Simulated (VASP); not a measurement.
Set up this calculation in VASP 6.6.1, as the native input.

```yaml
Task: single point
Functional: r2SCAN
Potentials_or_basis: VASP PAW PBE potentials, release 64 (C, O)
Cutoff: 580 eV
k_mesh: 1 × 1 × 1
Occupations: gaussian, width 0.01 eV
Spin: no spin polarisation
Dipole_correction: no
Further_INCAR_settings: ALGO = Normal; EDIFF = 1e-06; NBANDS = 12
```

System: CO, in a box.

```
C O
1.0
    14.00000    0.00000    0.00000
     0.00000   14.00000    0.00000
     0.00000    0.00000   14.00000
C O
1 1
Direct
  0.50000 0.50000 0.45971
  0.50000 0.50000 0.54029
```

These files were run (other wordings do the same):

POSCAR

```
CO
1.0
   14.0000000000      0.0000000000      0.0000000000
    0.0000000000     14.0000000000      0.0000000000
    0.0000000000      0.0000000000     14.0000000000
C O
1 1
Direct
    0.5000000000      0.5000000000      0.4597142857
    0.5000000000      0.5000000000      0.5402857143
```

INCAR.step1

```
PREC = Accurate ; ENCUT = 580
ISMEAR = 0 ; SIGMA = 0.01
LREAL = False ; LASPH = True
NELM = 120 ; NBANDS = 12
GGA = PE ; ALGO = Normal
EDIFF = 1E-5 ; LWAVE = True
LCHARG = False ; GGA_COMPAT = False
NELMDL = -8
```

INCAR.step2

```
PREC = Accurate ; ENCUT = 580
EDIFF = 1E-6 ; ISMEAR = 0
SIGMA = 0.01 ; LREAL = False
LASPH = True ; NELM = 120
ALGO = Normal ; ISIF = 2
LWAVE = False ; LCHARG = False
METAGGA = R2SCAN ; LMIXTAU = True
NBANDS = 12 ; ISTART = 1
GGA_COMPAT = False
```

KPOINTS

```
Automatic mesh
0
Gamma
  1 1 1
```

Potentials or basis: VASP PAW PBE potentials, release 64 (C, O).

The run is started by

```console
$ cat potpaw_PBE.64/C/POTCAR potpaw_PBE.64/O/POTCAR > POTCAR
$ cp INCAR.step1 INCAR
$ mpirun -np 1 vasp_gam > vasp.out
$ cp INCAR.step2 INCAR
$ mpirun -np 1 vasp_gam > vasp.out
```

It gave:

| Item | Value |
| --- | --- |
| Largest force | 0.800 eV/Å |
| Gap between the frontier levels | 7.81 eV |

Caveat: the PAW data sets were made with another functional, which shifts forces and pressure a little.

Run time: 7.8 min on 1 thread of Intel(R) Xeon(R) 6975P-C (Granite Rapids), with other jobs on the host, peak memory 2.3 GiB.
